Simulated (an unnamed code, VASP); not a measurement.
CdS5 in VASP and in the unnamed code

```
CELL_PARAMETERS angstrom
-4.71400 -0.00134 0.10514
0.00304 -4.81145 0.08926
-1.35721 -1.22353 16.84496
ATOMIC_POSITIONS crystal
Cd 0.98692 0.08448 0.00175
Cd 0.48792 0.58568 0.99878
S 0.63828 0.13237 0.68545
S 0.32935 0.42331 0.73135
S 0.18019 0.64793 0.63930
S 0.48948 0.96728 0.59337
S 0.07308 0.99457 0.26844
S 0.34921 0.27957 0.31473
S 0.13346 0.45019 0.40642
S 0.85734 0.76451 0.35989
S 0.96224 0.56315 0.06858
S 0.51256 0.10697 0.93194
```

Alike in both runs: task single point; functional PBE; k mesh 4 × 4 × 1; occupations gaussian, width 0.1 eV; no spin polarisation.

```csv
,VASP,unnamed code
version,VASP 6.6.1,unnamed code
potentials or method,"VASP PAW PBE potentials, release 64 (Cd, S)","scalar-relativistic, plane waves, PAW"
plane-wave cutoff (eV),500,420
valence electrons in the cell,84,100
```

```tsv
	VASP	unnamed code	unnamed code less VASP
gap on the k mesh at the Fermi level (eV)	0.93	0.93	-0.002
least direct gap on the mesh (eV)	0.93	0.93	-0.002
pressure (GPa)	-0.2	0.0	+0.21
traceless stress, the component that is largest in VASP (GPa)	-0.11	-0.03	+0.086
rms of the force components (eV/Å)	0.066	0.004	-0.0617
```

Atom by atom the forces differ by 0.064 eV/Å (rms over components). VASP's potentials hold 84 valence electrons a cell and the unnamed code's 100, so a difference there can come from the potentials and not from the codes.

Cost of the runs:

|  | VASP | unnamed code |
| --- | --- | --- |
| wall time | not given | 10 s |
| run on | 1 core | 1 thread |
| processor | virtual AMD Turin | Intel Xeon 6975P-C (Granite Rapids) |
| launch command | `mpirun -np 1 vasp_std > vasp.out` | `dft run input.yaml --threads 1 --pin off --max-ram 2560MiB --backend cpu --events-out ev --progress --plain --runs-dir out` |

Each time is that of a single run on a shared host, so it is rough. A run may also have computed things that aren't shown. The unnamed code was a development build. These times show the scale of the cost.
